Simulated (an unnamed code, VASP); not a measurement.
## One calculation of Rh, two programs

```
CELL_PARAMETERS angstrom
2.66997 0.00000 0.00000
-1.33498 2.31226 0.00000
0.00000 0.00000 4.29889
ATOMIC_POSITIONS crystal
Rh 0.66667 0.33333 0.75000
Rh 0.33333 0.66667 0.25000
```

Alike in both runs: task relaxation of cell and atoms; functional LDA; k mesh 18 × 18 × 10; occupations fermi-dirac, width 0.15 eV; no spin polarisation.

```csv
,VASP,unnamed code
version,VASP 6.6.1,unnamed code
potentials or method,"VASP PAW LDA potentials, release 64 (Rh_pv)","scalar-relativistic, plane waves, PAW"
plane-wave cutoff (eV),600,420
valence electrons in the cell,30,34
```

|  | VASP | unnamed code | unnamed code less VASP |
| --- | --- | --- | --- |
| gap on the k mesh at the Fermi level, each at its own relaxed structure (eV) | none | none | - |
| relaxed volume (Å³/atom) | 13.35 | 13.32 | -0.034 |
| relaxed length of the cell vector where the two differ most in proportion (Å) | 4.310 | 4.306 | -0.0037 |

LDA's correlation is that of Perdew and Zunger in VASP and of Perdew and Wang (1992) in the unnamed code. A gap of «none» marks a metal or a gap that the smearing closes. VASP's potentials hold 30 valence electrons a cell and the unnamed code's 34, so a difference there can come from the potentials and not from the codes.

Run times:

|  | VASP | unnamed code |
| --- | --- | --- |
| wall time | not given | 18 s |
| run on | 1 core | 1 thread |
| processor | Intel Xeon 6975P-C (Granite Rapids) | Intel Xeon 6975P-C (Granite Rapids) |
| launch command | `mpirun -np 1 vasp_std > vasp.out` | `dft run input.yaml --threads 1 --pin off --max-ram 3072MiB --backend cpu --events-out ev --progress --plain --runs-dir out` |

Each run was timed once on a host shared with other jobs, which can slow it. The unnamed code's time covers its whole relaxation, of 6 steps. The unnamed code was a development build. These times show the scale of the cost.
